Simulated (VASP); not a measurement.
# C in VASP: further runs, part 2 of 2

VASP 6.6.1. The steps go on from the part before.

### Step 4. Single point, PBE

This run uses another cell than the first one.

The input, INCAR:

```
PREC = Accurate
ENCUT = 520
EDIFF = 1E-6
ISMEAR = 0
SIGMA = 0.05
LREAL = False
LASPH = True
NELM = 120
ALGO = Normal
ISIF = 2
LWAVE = False
LCHARG = True
LDIPOL = True
IDIPOL = 3
DIPOL = 0.5 0.5 0.500
GGA = PE
LELF = True
LVHAR = True
LVACPOTAV = True
NBANDS = 11
GGA_COMPAT = False
NELMDL = -8
```

The input, KPOINTS:

```
regular mesh
0
Gamma
  15 15 1
```

The input, POSCAR:

```
C
1.0
    2.4700000000      0.0000000000      0.0000000000
   -1.2350000000      2.1390827470      0.0000000000
    0.0000000000      0.0000000000     20.0000902780
C
2
Direct
    0.0000000000      0.0000000000      0.4999988715
    0.6666666667      0.3333333333      0.5000011285
```

Potentials or basis: VASP PAW PBE potentials, release 64 (C).

Started as:

```sh
$ cat potpaw_PBE.64/C/POTCAR > POTCAR
$ mpirun -np 1 vasp_std > vasp.out
```

OUTCAR:

```text
PREC = Accurate
   ENCUT = 520
   EDIFF = 1E-6
   ISMEAR = 0
   LREAL = False
   LASPH = True
   NELM = 120
   ISIF = 2
   GGA = PE
   NELMDL = -8

 ion  position               nearest neighbor table
   1  0.000  0.000  0.500-   2 1.43   2 1.43   2 1.43
   2  0.667  0.333  0.500-   1 1.43   1 1.43   1 1.43

  LATTYP: Found a hexagonal cell.
 ALAT       =     2.4700000000
 C/A-ratio  =     8.0972025417

  Lattice vectors:

 A1 = (   2.4700000000,   0.0000000000,   0.0000000000)
 A2 = (  -1.2350000000,   2.1390827470,   0.0000000000)
 A3 = (   0.0000000000,   0.0000000000,  20.0000902780)

[... 529 lines left out ...]
  --------------------------------------------------------------------------------------
  -------------------------------------------------------------------------------------
  Total       -0.1135200     -0.1135200     -0.0107948      0.0000000      0.0000000      0.0000000
  in kB       -1.7211802     -1.7211802     -0.1636701      0.0000000      0.0000000      0.0000000
  external PRESSURE =      -1.2020101 kB  Pullay stress =       0.0000000 kB

 VOLUME and BASIS-vectors are now :
 -----------------------------------------------------------------------------
  energy-cutoff  :      520.00
  volume of cell :      105.67
      direct lattice vectors                 reciprocal lattice vectors
     2.470000000  0.000000000  0.000000000     0.404858300  0.233745048  0.000000000
    -1.235000000  2.139082747  0.000000000     0.000000000  0.467490097  0.000000000
     0.000000000  0.000000000 20.000090278     0.000000000  0.000000000  0.049999774

 POSITION                                       TOTAL-FORCE (eV/Angst)
 -----------------------------------------------------------------------------------
      0.00000      0.00000     10.00002         0.000000      0.000000      0.000000
      1.23500      0.71303     10.00007        -0.000000      0.000000      0.000000
 -----------------------------------------------------------------------------------
    total drift:                               -0.000000      0.000000     -0.020081

  FREE ENERGIE OF THE ION-ELECTRON SYSTEM (eV)
  ---------------------------------------------------
  free  energy   TOTEN  =       -18.4485471510 eV

  energy  without entropy=      -18.4480456519  energy(sigma->0) =      -18.44829640

 vacuum level on the upper side and lower side of the slab         1.498         1.501
```

OSZICAR:

```text
N       E                     dE             d eps       ncg     rms          rms(c)
DAV:   1     0.529589107548E+02    0.52959E+02   -0.32423E+03   610   0.522E+02
DAV:   2    -0.145327293328E+02   -0.67492E+02   -0.56338E+02   861   0.116E+02
DAV:   3    -0.196351021735E+02   -0.51024E+01   -0.50949E+01   851   0.402E+01
[... 15 lines left out ...]
DAV:  19    -0.184485358805E+02   -0.11718E-04   -0.11351E-06   685   0.386E-03    0.152E-03
DAV:  20    -0.184485427653E+02   -0.68848E-05   -0.27794E-07   677   0.201E-03    0.767E-04
DAV:  21    -0.184485445534E+02   -0.17881E-05   -0.82206E-09   729   0.526E-04    0.429E-04
DAV:  22    -0.184485468420E+02   -0.22886E-05   -0.19364E-08   623   0.547E-04    0.789E-05
DAV:  23    -0.184485471510E+02   -0.30899E-06   -0.20593E-09   704   0.164E-04
   1 F= -.18448547E+02 E0= -.18448296E+02  d E =-.501499E-03
```

stdout:

```text
POSCAR found type information on POSCAR C
 POSCAR found :  1 types and       2 ions
 scaLAPACK will be used
 LDA part: xc-table for (Slater+PW92), standard interpolation
 POSCAR, INCAR and KPOINTS ok, starting setup
 FFT: planning ... GRIDC
 FFT: planning ... GRID_SOFT
 FFT: planning ... GRID
 WAVECAR not read
 entering main loop
 -----------------------------------------------------------------------------
|                                                                             |
|           W    W    AA    RRRRR   N    N  II  N    N   GGGG   !!!           |
|           W    W   A  A   R    R  NN   N  II  NN   N  G    G  !!!           |
|           W    W  A    A  R    R  N N  N  II  N N  N  G       !!!           |
|           W WW W  AAAAAA  RRRRR   N  N N  II  N  N N  G  GGG   !            |
|           WW  WW  A    A  R   R   N   NN  II  N   NN  G    G                |
|           W    W  A    A  R    R  N    N  II  N    N   GGGG   !!!           |
|                                                                             |
|     Did not find any points to average over, which means that no vacuum     |
|     field-free region was found. Please increase the size of  your cell     |
|     in the dimension of the dipole correction to obtain accurate            |
|     workfunction values.                                                    |
|                                                                             |
 -----------------------------------------------------------------------------
```

Run time: 32 s. Hardware: 1 thread of Intel Xeon 8481C, shared host; peak memory 0.2 GiB.

What came out:

| Property | Result |
| --- | --- |
| Free energy | -18.4485 eV |
| Band gap on the k mesh | zero (filled and empty bands touch) |

### Step 5. Single point, PBE

This run uses another cell than the first one.

The input, INCAR:

```
SYSTEM = C
ALGO = Normal
DIPOL = 0.5 0.5 0.500
EDIFF = 1E-6
ENCUT = 520
GGA = PE
GGA_COMPAT = .False.
IDIPOL = 3
ISIF = 2
ISMEAR = 0
LASPH = .True.
LCHARG = .True.
LDIPOL = .True.
LELF = .True.
LREAL = .False.
LVACPOTAV = .True.
LVHAR = .True.
LWAVE = .False.
NBANDS = 11
NELM = 120
NELMDL = -8
PREC = Accurate
SIGMA = 0.05
```

The input, KPOINTS:

```
k-points
0
Gamma
  15 15 1
  0 0 0
```

The input, POSCAR:

```
C
1.0
    2.4665055680      0.0000000000      0.0000000000
   -1.2332527840      2.1360564810      0.0000000000
    0.0000000000      0.0000000000     20.0000076040
C
2
Direct
    0.0000000000      0.0000000000      0.5000000951
    0.6666666667      0.3333333333      0.4999999049
```

Started as:

```sh
$ cat potpaw_PBE.64/C/POTCAR > POTCAR
$ mpirun -np 1 vasp_std > vasp.out
```

Run time: 66 s. Hardware: 1 thread of Intel Xeon 8481C, shared host; peak memory 0.19 GiB.

The run converged. Its results:

- Free energy: -18.4486 eV
- Band gap on the k mesh: zero (filled and empty bands touch)

Levels at points of the mesh, in eV from the Fermi level:
```tsv
k point	band 2	band 3	band 4	band 5	band 6	band 7
(0.00, 0.00, 0.00)	-7.61	-3.05	-3.05	3.26	4.06	4.41
```

### Step 6. Overview

```tsv
level	cell	cutoff (eV)	gap on the mesh (eV)
PBE	a = 2.470, b = 2.470, c = 23.868 Å, angles 90.0, 90.0, 120.0°, 2 atoms	520	none
r2SCAN	a = 2.467, b = 2.467, c = 20.000 Å, angles 90.0, 90.0, 120.0°, 2 atoms	580	none
PBE	a = 2.470, b = 2.470, c = 20.000 Å, angles 90.0, 90.0, 120.0°, 2 atoms	520	none
PBE	a = 2.467, b = 2.467, c = 20.000 Å, angles 90.0, 90.0, 120.0°, 2 atoms	520	none
```

Alike in all rows: task single point; potentials or basis VASP PAW PBE potentials, release 64 (C); no spin polarisation; k mesh 15 × 15 × 1; smearing gaussian 0.05 eV.

Caveats: the PAW data sets were made with another functional, which shifts forces and pressure a little (at least some runs).

Absolute energies hang on the potentials; compare differences alone.
